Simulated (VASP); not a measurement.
Set up this calculation in VASP 6.6.1, as the native input.

| Property | Result |
| --- | --- |
| Task | single point |
| Functional | PBE |
| Dispersion | D3(BJ) |
| Potentials or basis | VASP PAW PBE potentials, release 64 (C) |
| Cutoff | 520 eV |
| k mesh | 15 × 15 × 1 |
| Occupations | gaussian, width 0.1 eV |
| Spin | no spin polarisation |
| Dipole correction | yes |
| Further INCAR settings | ALGO = Normal; EDIFF = 1e-06; NBANDS = 16 |

The structure of C lies in POSCAR:

```
C
1.0
    2.4657005714      0.0000000000      0.0000000000
   -1.2328502857      2.1353593330      0.0000000000
    0.0000000000      0.0000000000     17.5000000000
C
4
Direct
    0.3333333333      0.6666666667      0.2571428571
    0.6666666667      0.3333333333      0.2571428571
    0.5000000000      1.3333333333      0.4462857143
    0.8333333333      1.0000000000      0.4462857143
```

These files were run (other wordings do the same):

INCAR

```
SYSTEM = C
  ALGO = Normal
  DIPOL = 0.5 0.5 0.352
  EDIFF = 1E-6
  ENCUT = 520
  GGA = PE
  IDIPOL = 3
  ISIF = 2
  ISMEAR = 0
  IVDW = 12
  LASPH = .TRUE.
  LCHARG = .FALSE.
  LDIPOL = .TRUE.
  LREAL = .FALSE.
  LWAVE = .FALSE.
  NBANDS = 16
  NELM = 60
  PREC = Accurate
  SIGMA = 0.1
```

KPOINTS

```
k-points
0
G
  15 15 1
  0 0 0
```

Potentials or basis: VASP PAW PBE potentials, release 64 (C).

The run is started by

```console
$ cat potpaw_PBE.64/C/POTCAR > POTCAR
$ mpirun -np 1 vasp_std > vasp.out
```

Results of the run:

```yaml
Largest_force: 0.027 eV/Å
Band_gap_on_the_k_mesh: 0.24 eV, direct
Dispersion_energy_per_atom: -0.121 eV
```

It took 110 s on 1 thread of Intel(R) Xeon(R) 6975P-C (Granite Rapids) (shared host), peak memory 0.27 GiB.
